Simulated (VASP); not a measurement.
A run of VASP 6.6.1 is set up as follows.

The input INCAR:

```
PREC = Accurate
ENCUT = 600
EDIFF = 1E-7
ISMEAR = 0
SIGMA = 0.05
LREAL = False
LASPH = True
NELM = 120
ALGO = Normal
ISIF = 4
LWAVE = False
LCHARG = False
GGA = RE
IVDW = 13
IBRION = 2
NSW = 60
EDIFFG = -0.02
GGA_COMPAT = False
NELMIN = 4
```

KPOINTS

```
Automatic mesh
0
Gamma
  10 10 8
```

The input POSCAR:

```
WC
1.0
    2.9009900485      0.0000000000      0.0000000000
   -1.4504950242      2.5123310781      0.0000000000
    0.0000000000      0.0000000000      2.8280461283
W C
1 1
Direct
    0.0000000000      0.0000000000      0.0000000000
    0.6666666667      0.3333333333      0.5000000000
```

Potentials or basis: VASP PAW PBE potentials, release 64 (W_sv, C).

The run is started by

```bash
$ cat potpaw_PBE.64/W_sv/POTCAR potpaw_PBE.64/C/POTCAR > POTCAR
$ mpirun -np 1 vasp_std > vasp.out
```

Question: What does it give for the band gap on the k mesh?

Answer: Zero (bands 9 and 10 overlap by 1.23 eV).

Question: Estimate the dispersion energy per atom.

Answer: -0.817 eV.

Final structure:
```xyz
2
Lattice="2.8997 0.0000 0.0000 -1.4499 2.5112 0.0000 0.0000 0.0000 2.8305" Properties=species:S:1:pos:R:3 pbc="T T T"
W     0.0000    0.0000    0.0000
C     1.4499    0.8371    1.4153
```

Caveat: spin-orbit coupling is left out, which moves the levels of the heavy elements.

The revPBE+D4 cell relaxation behind this (2 atoms in its input) took 28 s (wall time) on one MPI rank of Intel Xeon 8481C. The host was shared with other jobs.
